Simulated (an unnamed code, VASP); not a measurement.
## CdS in VASP and in the unnamed code

```
Cd S
1.0
    -0.01163    2.71514    2.71514
     2.71514   -0.01163    2.71514
     2.71514    2.71514   -0.01163
Cd S
1 1
Direct
  0.00000 0.00000 0.00000
  0.50000 0.50000 0.50000
```

Change from the starting cell: shear_111 strain -0.6%.

Alike in both runs: task single point; functional r2SCAN; k mesh 8 × 8 × 8; no spin polarisation.

```csv
,VASP,unnamed code
version,VASP 6.6.1,unnamed code
potentials or method,"VASP PAW PBE potentials, release 64 (Cd_sv_GW, S)","plane waves, PAW"
plane-wave cutoff (eV),700,500
occupations,"gaussian, width 0.01 eV",fixed
valence electrons in the cell,26,26
```

```tsv
	VASP	unnamed code	unnamed code less VASP
gap on the k mesh at the Fermi level (eV)	0.74	0.74	-0.002
pressure (GPa)	0.4	0.5	+0.09
traceless stress, the component that is largest in VASP (GPa)	0.16	0.16	0.000
```

VASP's potentials were made for PBE, not for r2SCAN.
